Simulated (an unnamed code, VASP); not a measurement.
# VN: VASP beside the unnamed code

```
V N
1.0
     0.00000    2.10448    2.10448
     2.10448    0.00000    2.10448
     2.10448    2.10448    0.00000
V N
1 1
Direct
  0.00000 0.00000 0.00000
  0.50000 0.50000 0.50000
```

Change from the starting cell: volume scaled by 1.06, ions relaxed.

Alike in both runs: functional PBE; k mesh 19 × 19 × 19; occupations fermi-dirac, width 0.05 eV; collinear spin.

The unnamed code relaxed the structure, and its values are those at the end. VASP's run is a single point on that final structure, the one shown.

```csv
,VASP,unnamed code
version,VASP 6.6.1,unnamed code
potentials or method,"VASP PAW PBE potentials, release 64 (V_sv, N)","plane-wave PAW, scalar-relativistic"
plane-wave cutoff (eV),600,420
valence electrons in the cell,18,18
```

```csv
,VASP,unnamed code,unnamed code less VASP
pressure (GPa),-17.6,-18.1,-0.48
net moment per atom (μB),0.00,0.00,-0.001
```

With one functional, cell and mesh, what is left measures potentials, basis and numerics. The unnamed code's warnings: seeded moment not kept, stress scf threshold loose.

Run times:

|  | VASP | unnamed code |
| --- | --- | --- |
| wall time | not given | 36 s |
| run on | 1 core | 1 thread |
| processor | virtual AMD Turin | Intel Xeon at 2.5 GHz (Skylake/Cascade Lake) |
| launch command | `mpirun -np 1 vasp_std > vasp.out` | `dft run input.yaml --threads 1 --pin off --max-ram 3072MiB --backend cpu --events-out ev --progress --plain --runs-dir out` |

Each time is that of a single run on a host shared with other jobs, which can slow it. The unnamed code's time covers its whole relaxation. The unnamed code was a development build.
